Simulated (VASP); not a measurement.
# SrBrCl in VASP: a series of runs, part 2 of 2

VASP 6.6.1.

## (5) Single point, PBE+D3(BJ)

This run uses another cell than the first one.

Contents of INCAR:

```
SYSTEM = SrBrCl
ALGO = Normal
DIPOL = 0.5 0.5 0.500
EDIFF = 1E-6
ENCUT = 400
GGA = PE
GGA_COMPAT = .False.
IDIPOL = 3
ISIF = 2
ISMEAR = 0
IVDW = 12
LASPH = .True.
LCHARG = .False.
LDIPOL = .True.
LREAL = .False.
LWAVE = .False.
NBANDS = 19
NELM = 120
NELMDL = -8
PREC = Accurate
SIGMA = 0.02
```

Contents of KPOINTS:

```
k-points
0
Gamma
  6 6 1
  0 0 0
```

Contents of POSCAR:

```
SrBrCl
1.0
    4.2384071669      0.0000000000      0.0000000000
   -2.1192035835      3.6705682782      0.0000000000
    0.0000000000      0.0000000000     32.0000000000
Sr Cl Br
1 1 1
Direct
    0.0000000000      0.0000000000      0.5024337628
    0.3333333333      0.6666666667      0.5529507525
    0.3333333333      0.6666666667      0.4446154847
```

Potentials or basis: VASP PAW PBE potentials, release 64 (Sr_sv, Cl, Br).

Started as:

```
cat potpaw_PBE.64/Sr_sv/POTCAR potpaw_PBE.64/Cl/POTCAR potpaw_PBE.64/Br/POTCAR > POTCAR
mpirun -np 1 vasp_std > vasp.out
```

OUTCAR:

```text
SYSTEM = SrBrCl
   EDIFF = 1E-6
   ENCUT = 400
   GGA = PE
   ISIF = 2
   ISMEAR = 0
   IVDW = 12
   LASPH = .True.
   LREAL = .False.
   NELM = 120
   NELMDL = -8
   PREC = Accurate
 IVDW          = 12

 ion  position               nearest neighbor table
   1  0.000  0.000  0.502-   2 2.93   2 2.93   2 2.93   3 3.07   3 3.07   3 3.07
   2  0.333  0.667  0.553-   1 2.93   1 2.93   1 2.93
   3  0.333  0.667  0.445-   1 3.07   1 3.07   1 3.07

  LATTYP: Found a hexagonal cell.
 ALAT       =     4.2384071669
 C/A-ratio  =     7.5500061084

  Lattice vectors:

 A1 = (   4.2384071669,   0.0000000000,   0.0000000000)
 A2 = (  -2.1192035835,   3.6705682782,   0.0000000000)
 A3 = (   0.0000000000,   0.0000000000,  32.0000000000)

Analysis of symmetry for initial positions (statically):
=====================================================================
 Subroutine PRICEL returns:
 Original cell was already a primitive cell.

 Routine SETGRP: Setting up the symmetry group for a
 hexagonal supercell.

 Subroutine GETGRP returns: Found  6 space group operations
 (whereof  6 operations were pure point group operations)
 out of a pool of 24 trial point group operations.

The static configuration has the point symmetry C_3v.

Analysis of symmetry for dynamics (positions and initial velocities):
=====================================================================
 Subroutine PRICEL returns:
 Original cell was already a primitive cell.

 Routine SETGRP: Setting up the symmetry group for a
 hexagonal supercell.

 Subroutine GETGRP returns: Found  6 space group operations
 (whereof  6 operations were pure point group operations)
 out of a pool of 24 trial point group operations.

The dynamic configuration has the point symmetry C_3v.

 Subroutine INISYM returns: Found  6 space group operations
 (whereof  6 operations are pure point group operations),
 and found     1 'primitive' translations

----------------------------------------------------------------------------------------

                                     Primitive cell

  volume of cell :     497.8356

  direct lattice vectors                    reciprocal lattice vectors
     4.238407167  0.000000000  0.000000000     0.235937691  0.136218689  0.000000000
    -2.119203584  3.670568278  0.000000000     0.000000000  0.272437379  0.000000000
     0.000000000  0.000000000 32.000000000     0.000000000  0.000000000  0.031250000

  length of vectors
     4.238407167  4.238407167 32.000000000     0.272437379  0.272437379  0.031250000

  position of ions in fractional coordinates (direct lattice)
     0.000000000  0.000000000  0.502433763
     0.333333333  0.666666667  0.552950753
     0.333333333  0.666666667  0.444615485

  ion indices of the primitive-cell ions
   primitive index   ion index
                 1           1
                 2           2
                 3           3

----------------------------------------------------------------------------------------

 KPOINTS: k-points

Automatic generation of k-mesh.
 Grid dimensions read from file:
[... 23 lines left out ...]
  0.166667  0.000000  0.000000      6.000000
  0.333333  0.000000  0.000000      6.000000
  0.500000  0.000000  0.000000      3.000000
  0.166667  0.166667  0.000000      6.000000
  0.333333  0.166667  0.000000     12.000000
  0.333333  0.333333  0.000000      2.000000
   k-points           NKPTS =      7   k-points in BZ     NKDIM =      7   number of bands    NBANDS=     19
   number of dos      NEDOS =    301   number of ions     NIONS =      3
   total plane-waves  NPLWV = 164640
   dimension x,y,z NGX =    28 NGY =   28 NGZ =  210
   dimension x,y,z NGXF=    56 NGYF=   56 NGZF=  420
   ions per type =               1   1   1
   NGX,Y,Z   is equivalent  to a cutoff of  10.98, 10.98, 10.91 a.u.
   NGXF,Y,Z  is equivalent  to a cutoff of  21.97, 21.97, 21.82 a.u.
 SYSTEM =  SrBrCl
   PREC   = accura    normal or accurate (medium, high low for compatibility)
   ISTART =      0    job   : 0-new  1-cont  2-samecut
   ICHARG =      2    charge: 1-file 2-atom 10-const
   ISPIN  =      1    spin polarized calculation?
   LNONCOLLINEAR =      F non collinear calculations
   LSORBIT =      F    spin-orbit coupling
   LASPH  =      T    aspherical Exc in radial PAW
   ENCUT  =  400.0 eV  29.40 Ry    5.42 a.u.   6.91  6.91 52.18*2*pi/ulx,y,z
   NELM   =    120;   NELMIN=  2; NELMDL= -8     # of ELM steps
   EDIFF  = 0.1E-05   stopping-criterion for ELM
   LREAL  =      F    real-space projection
   EDIFFG = 0.1E-04   stopping-criterion for IOM
   NSW    =      0    number of steps for IOM
   IBRION =     -1    ionic relax: 0-MD 1-quasi-New 2-CG
   NFREE  =      0    steps in history (QN), initial steepest desc. (CG)
   ISIF   =      2    stress and relaxation
   ISYM   =      2    0-nonsym 1-usesym 2-fastsym
   POTIM  = 0.5000    time-step for ionic-motion
   TEBEG  =    0.0;   TEEND  =   0.0 temperature during run
   PSTRESS=    0.0 pullay stress
   NELECT =      24.0000    total number of electrons
   NUPDOWN=      -1.0000    fix difference up-down
   EMIN   =  10.00;   EMAX   =-10.00  energy-range for DOS
   EFERMI =   0.00;   METHOD = LEGACY
   ISMEAR =     0;   SIGMA  =   0.02  broadening in eV -4-tet -1-fermi 0-gaus
   EFERMI_NEDOS =   21; number of points for ismear=-14 and -15
   IALGO  =     38    algorithm
   IMIX   =      4    mixing-type and parameters
     AMIX     =   0.40;   BMIX     =  1.00
     AMIX_MAG =   1.60;   BMIX_MAG =  1.00
  volume/ion in A,a.u.               =     165.95      1119.85
  Fermi-wavevector in a.u.,A,eV,Ry     =   0.595822  1.125940  4.830122  0.355004
  Thomas-Fermi vector in A             =   1.645933
   LORBIT       =      0    0 simple, 1 ext, 2 COOP (PROOUT), +10 PAW based schemes
   GGA     = PE    functional components
   LHFCALC =     F    Hartree Fock is set to
   AEXX    =    0.0000 exact exchange contribution
   IVDW    =    12    specifies the selected vdW correction
   LEPSILON=     F    determine dielectric tensor
   LRPA    =     F    only Hartree local field effects (RPA)
 non-spin polarized calculation
 Gauss-broadening in eV      SIGMA  =   0.02
  energy-cutoff  :      400.00
  volume of cell :      497.84
 maximum number of plane-waves:      9078
 NGX is ok and might be reduce to    28
   NGX = 13   NGY = 13   NGZ =105

 dipolmoment           0.000000      0.000000      0.000002 electrons x Angstroem

 number of electron      24.0000002 magnetization

 dipolmoment           0.000000      0.000000     -0.019526 electrons x Angstroem

 Free energy of the ion-electron system (eV)
  ---------------------------------------------------
  ext. energy  EPLUGINS =         0.00000000
  ---------------------------------------------------
  free energy    TOTEN  =       -11.55459978 eV

  energy without entropy =      -11.55459978  energy(sigma->0) =      -11.55459978

 E-fermi :  -6.1941     XC(G=0):  -1.8611

 val. band max:       -6.3842726400   @ k =   0.1667   0.1667   0.0000
 cond. band min:      -1.7050606051   @ k =   0.5000   0.0000   0.0000
 fundamental gap:      4.6792120350
 Fermi energy:        -6.1940879676

 k-point     1 :       0.0000    0.0000    0.0000
  band No.  band energies     occupation
      1     -39.5159      2.00000
      2     -21.6903      2.00000
      3     -21.4952      2.00000
      4     -21.4952      2.00000
      5     -19.2649      2.00000
      6     -18.5299      2.00000
[... 131 lines left out ...]
      6     -18.5036      2.00000
[... 11 lines left out ...]
     18       2.6502      0.00000
     19       3.0271      0.00000

------------------------ aborting loop because EDIFF is reached ----------------------------------------

 vacuum level on the upper side and lower side of the slab       (xc-potential included)        -0.117         0.106

 Edisp (eV)   -0.44176

 E8    (eV) :    -0.2077

  FORCE on cell =-STRESS in cart. coord.  units (eV):
  Direction    XX          YY          ZZ          XY          YZ          ZX
  --------------------------------------------------------------------------------------
  -------------------------------------------------------------------------------------
  Total       0.05098     0.05098     0.02930    -0.00000    -0.00000    -0.00000
  in kB       0.16406     0.16406     0.09430    -0.00000    -0.00000    -0.00000
  external pressure =        0.14 kB  Pullay stress =        0.00 kB

 VOLUME and BASIS-vectors are now :
 -----------------------------------------------------------------------------
  energy-cutoff  :      400.00
  volume of cell :      497.84
      direct lattice vectors                 reciprocal lattice vectors
     4.238407167  0.000000000  0.000000000     0.235937691  0.136218689  0.000000000
    -2.119203584  3.670568278  0.000000000     0.000000000  0.272437379  0.000000000
     0.000000000  0.000000000 32.000000000     0.000000000  0.000000000  0.031250000

 POSITION                                       TOTAL-FORCE (eV/Angst)
 -----------------------------------------------------------------------------------
      0.00000      0.00000     16.07788         0.000000     -0.000000      0.011615
     -0.00000      2.44705     17.69442        -0.000000      0.000000      0.013946
     -0.00000      2.44705     14.22770         0.000000     -0.000000     -0.025561
 -----------------------------------------------------------------------------------
    total drift:                               -0.000000     -0.000000      0.000094

  FREE ENERGIE OF THE ION-ELECTRON SYSTEM (eV)
  ---------------------------------------------------
  free  energy   TOTEN  =       -11.9963642047 eV

  energy  without entropy=      -11.9963642047  energy(sigma->0) =      -11.99636420

 vacuum level on the upper side and lower side of the slab         1.303         1.530
```

It took 2.8 min on 1 thread of Intel Xeon 8259CL, shared host; peak memory 0.4 GiB.

What came out:

```yaml
Free_energy: -11.9964 eV
Largest_force: 0.026 eV/Å
Band_gap_on_the_k_mesh: 4.68 eV (least direct gap 4.70 eV)
Dispersion_energy_per_atom: -0.147 eV
```

Forces on the atoms (eV/Å):
```
Sr   0.000  0.000  0.012
Cl   0.000  0.000  0.014
Br   0.000  0.000 -0.026
```

## (6) Summary

| cell | smearing | gap on the mesh (eV) | largest force (eV/Å) |
| --- | --- | --- | --- |
| a = 3.923, b = 3.923, c = 32.000 Å, angles 90.0, 90.0, 120.0°, 3 atoms, atomic positions A | gaussian 0.1 eV | 4.51 | 1.21 |
| a = 4.238, b = 4.238, c = 32.000 Å, angles 90.0, 90.0, 120.0°, 3 atoms, atomic positions B | gaussian 0.1 eV | 4.68 | 0.03 |
| a = 4.240, b = 4.240, c = 32.000 Å, angles 90.0, 90.0, 120.0°, 3 atoms, atomic positions C | gaussian 0.02 eV | 4.68 | 0.02 |
| a = 4.238, b = 4.238, c = 32.000 Å, angles 90.0, 90.0, 120.0°, 3 atoms, atomic positions B | gaussian 0.02 eV | 4.68 | 0.03 |

Alike in all rows: task single point; level PBE+D3(BJ); potentials or basis VASP PAW PBE potentials, release 64 (Sr_sv, Cl, Br); no spin polarisation; k mesh 6 × 6 × 1; cutoff (eV) 400.

Absolute energies hang on the potentials; compare differences alone.
